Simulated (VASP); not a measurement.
Sn, 1 atom in the cell. The structure is orthorhombic, space group Immm (No. 71). The conventional cell has a = 3.453 Å, b = 3.551 Å, c = 4.677 Å, α = 90.00°, β = 90.00°, γ = 90.00°. Within 4.7 Å of Sn (site symmetry mmm) lie 14 Sn at 3.41 to 4.68 Å. 

```yaml
Program: VASP 6.6.1
Task: relaxation of cell and atoms
Functional: PBE
Dispersion: D4
Potentials_or_basis: VASP PAW PBE potentials, release 64 (Sn_d)
Cutoff: 600 eV
k_mesh: 11 × 11 × 11
Occupations: fermi-dirac, width 0.05 eV
Spin: no spin polarisation
Dipole_correction: no
Further_INCAR_settings: ALGO = Fast; EDIFF = 1e-06; IBRION = 2; EDIFFG = -0.01; NSW = 60; ISIF = 3
```

Potentials or basis: VASP PAW PBE potentials, release 64 (Sn_d).

The run is started by

```bash
$ cat potpaw_PBE.64/Sn_d/POTCAR > POTCAR
$ mpirun -np 1 vasp_std > vasp.out
```

Hardware: 1 thread of Intel(R) Xeon(R) Platinum 8259CL CPU @ 2.50GHz (Skylake/Cascade Lake), on a shared host.

Task: Estimate the wall time of this run.

Result: Wall time 11 min on 1 thread of Intel(R) Xeon(R) Platinum 8259CL CPU @ 2.50GHz (Skylake/Cascade Lake) (shared host), peak memory 0.25 GiB. Counts: scf iterations 115, k points 216, ion steps 19.
